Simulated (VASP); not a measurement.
Here is a VASP 6.6.1 calculation.

The input INCAR:

```
SYSTEM = Er4Br
PREC     = Accurate       ! precision mode
ENCUT    = 500            ! plane-wave cutoff, eV
EDIFF    = 1E-6           ! SCF threshold, eV
ISMEAR   = 0              ! smearing method
SIGMA    = 0.2            ! smearing width, eV
LREAL    = .FALSE.        ! projectors in reciprocal space
LASPH    = .TRUE.         ! aspherical terms in the spheres
NELM     = 200            ! most SCF steps
ALGO     = Normal         ! electronic algorithm
ISIF     = 2              ! what is computed and relaxed
LWAVE    = .FALSE.        ! write WAVECAR
LCHARG   = .TRUE.         ! write CHGCAR
GGA      = PE             ! functional
LELF     = .TRUE.         ! ELF
LVHAR    = .TRUE.       
NBANDS   = 30             ! bands
GGA_COMPAT= .FALSE.      
LMAXMIX  = 6              ! l up to which the mixer works
```

The input KPOINTS:

```
Automatic mesh
0
G
  4 4 3
  0 0 0
```

POSCAR

```
Er4Br
1.0
    4.7552491158      0.0000000000      0.0000000000
    0.0000000000      4.7552491158      0.0000000000
    0.0000000000      0.0000000000      6.8230377710
Er Br
4 1
Direct
    0.0000000000      0.5000000000      0.2395864505
    0.5000000000      0.0000000000      0.2395864505
    0.0000000000      0.5000000000      0.7604135495
    0.5000000000      0.0000000000      0.7604135495
    0.0000000000      0.0000000000      0.5000000000
```

Potentials or basis: VASP PAW PBE potentials, release 64 (Er_3, Br), 4f in core.

The run is started by

```sh
$ cat potpaw_PBE.64/Er_3/POTCAR potpaw_PBE.64/Br/POTCAR > POTCAR
$ mpirun -np 1 vasp_std > vasp.out
```

Question: What does it give for the largest force?

Answer: 0.019 eV/Å.

Question: Predict the pressure.

Answer: 0.2 GPa.

Question: Predict the band gap on the k mesh.

Answer: Zero (an odd number of electrons rules out a gap without spin polarisation).

Forces in eV/Å, atoms in the order of the input:
```
Er   0.000  0.000 -0.019
Er   0.000  0.000 -0.019
Er   0.000  0.000  0.019
Er   0.000  0.000  0.019
Br   0.000  0.000  0.000
```

Caveat: spin-orbit coupling is left out, which moves the levels of the heavy elements; the 4f electrons are frozen in the core, so they carry no moment and show no levels; an odd number of electrons without spin polarisation forces a metal; a magnetic or distorted state may lie lower; the run has no spin polarisation. Spin polarisation is off, so any magnetic state and its effect on volume and gap are missing.

Cost: the PBE single point behind this (5 atoms in its input) took 35 s of wall time on one MPI rank of Intel Xeon 6975P-C (Granite Rapids). The host was shared with other jobs.
